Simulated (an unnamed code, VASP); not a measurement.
## Two plane-wave programs on Ca8F15

POSCAR

```
Ca8F15
1.0
    0.0000000000      5.4791156500      5.4791156500
    5.4791156500      0.0000000000      5.4791156500
    5.4791156500      5.4791156500      0.0000000000
Ca F
8 15
Direct
    0.0000000000      0.0000000000      0.0000000000
    0.0000000000      0.0000000000      0.5000000000
    0.0000000000      0.5000000000      0.0000000000
    0.0000000000      0.5000000000      0.5000000000
    0.5000000000      0.0000000000      0.0000000000
    0.5000000000      0.0000000000      0.5000000000
    0.5000000000      0.5000000000      0.0000000000
    0.5000000000      0.5000000000      0.5000000000
    0.1250000000      0.1250000000      0.1250000000
    0.1250000000      0.1250000000      0.6250000000
    0.1250000000      0.6250000000      0.1250000000
    0.1250000000      0.6250000000      0.6250000000
    0.6250000000      0.1250000000      0.1250000000
    0.6250000000      0.1250000000      0.6250000000
    0.6250000000      0.6250000000      0.1250000000
    0.6250000000      0.6250000000      0.6250000000
    0.3750000000      0.3750000000      0.3750000000
    0.3750000000      0.3750000000      0.8750000000
    0.3750000000      0.8750000000      0.3750000000
    0.3750000000      0.8750000000      0.8750000000
    0.8750000000      0.3750000000      0.3750000000
    0.8750000000      0.3750000000      0.8750000000
    0.8750000000      0.8750000000      0.3750000000
```

Contents of INCAR.step1:

```
PREC = Accurate
ENCUT = 580
ISMEAR = -1
SIGMA = 0.0591
LREAL = F
LASPH = T
NELM = 200
ISPIN = 2
MAGMOM = 0.25 0.25 0.25 0 0.25 0 0 0 0 0 0 0 0 0 0 0 0 0 0 0 0 0 0
NBANDS = 114
GGA = PE
ALGO = Normal
EDIFF = 1E-5
LWAVE = T
LCHARG = F
GGA_COMPAT = F
```

File INCAR.step2:

```
PREC = Accurate
ENCUT = 580
EDIFF = 1E-6
ISMEAR = -1
SIGMA = 0.0591
LREAL = F
LASPH = T
NELM = 200
ALGO = Normal
ISIF = 2
LWAVE = F
LCHARG = F
ISPIN = 2
MAGMOM = 0.25 0.25 0.25 0 0.25 0 0 0 0 0 0 0 0 0 0 0 0 0 0 0 0 0 0
LORBIT = 11
METAGGA = R2SCAN
LMIXTAU = T
NBANDS = 114
ISTART = 1
GGA_COMPAT = F
```

KPOINTS

```
Automatic mesh
0
Gamma
  3 3 3
```

Input for the unnamed code:

```yaml
crystal:
  lattice:
    - [0.0, 5.47911565, 5.47911565]
    - [5.47911565, 0.0, 5.47911565]
    - [5.47911565, 5.47911565, 0.0]
  atoms:
    - { symbol: Ca, position: [0.0, 0.0, 0.0], spin: 0.25 }
    - { symbol: Ca, position: [0.0, 0.0, 0.5], spin: 0.25 }
    - { symbol: Ca, position: [0.0, 0.5, 0.0], spin: 0.25 }
    - { symbol: Ca, position: [0.0, 0.5, 0.5] }
    - { symbol: Ca, position: [0.5, 0.0, 0.0], spin: 0.25 }
    - { symbol: Ca, position: [0.5, 0.0, 0.5] }
    - { symbol: Ca, position: [0.5, 0.5, 0.0] }
    - { symbol: Ca, position: [0.5, 0.5, 0.5] }
    - { symbol: F, position: [0.125, 0.125, 0.125] }
    - { symbol: F, position: [0.125, 0.125, 0.625] }
    - { symbol: F, position: [0.125, 0.625, 0.125] }
    - { symbol: F, position: [0.125, 0.625, 0.625] }
    - { symbol: F, position: [0.625, 0.125, 0.125] }
    - { symbol: F, position: [0.625, 0.125, 0.625] }
    - { symbol: F, position: [0.625, 0.625, 0.125] }
    - { symbol: F, position: [0.625, 0.625, 0.625] }
    - { symbol: F, position: [0.375, 0.375, 0.375] }
    - { symbol: F, position: [0.375, 0.375, 0.875] }
    - { symbol: F, position: [0.375, 0.875, 0.375] }
    - { symbol: F, position: [0.375, 0.875, 0.875] }
    - { symbol: F, position: [0.875, 0.375, 0.375] }
    - { symbol: F, position: [0.875, 0.375, 0.875] }
    - { symbol: F, position: [0.875, 0.875, 0.375] }
kpoints:
  mp_grid: { grid: [3, 3, 3], shift: [0.0, 0.0, 0.0] }
magnetization:
  spin_polarized: true
scf:
  occupations: { method: fermi_dirac, width: 0.0591 }
  lower_state_search: "off"
  max_iter: 200
hamiltonian:
  pseudopotentials: { kind: paw }
  xc: r2scan
basis:
  ecutwfc: 500
  fft_grid_basis: typed
output:
  forces: true
  stress: true
  eigenvalues: true
  bader: true
  populations: true
  elf: true
  write_potential: true
  volumetric_format: npy
  dos:
    e_range: [-12, 8]
    de: 0.05
    projected: { site_lists: { Ca: [Ca], F: [F] } }
checkpoint:
  read: saved_state
```

Alike in both runs: task single point; functional r2SCAN; k mesh 3 × 3 × 3; occupations fermi-dirac, width 0.0591 eV; collinear spin.

```csv
,VASP,unnamed code
version,VASP 6.6.1,unnamed code
potentials or method,"VASP PAW PBE potentials, release 64 (Ca_sv, F), cutoff 580 eV",PAW plane waves
valence electrons in the cell,185,185
```

```csv
,VASP,unnamed code,unnamed code less VASP
pressure (GPa),-1.2,-1.6,-0.43
rms of the force components (eV/Å),0.062,0.068,+0.0065
net moment per atom (μB),0.04,0.04,0.000
size of the moment on the site where the two differ most (μB),0.04,0.03,-0.012
```

VASP's potentials were made for PBE, not for r2SCAN. Site moments also hang on the region over which each program counts them. Atom by atom the forces differ by 0.007 eV/Å (rms over components). The functional is the same, so the differences come from potentials, cutoffs and numerics. The unnamed code's warnings: stability check not made.
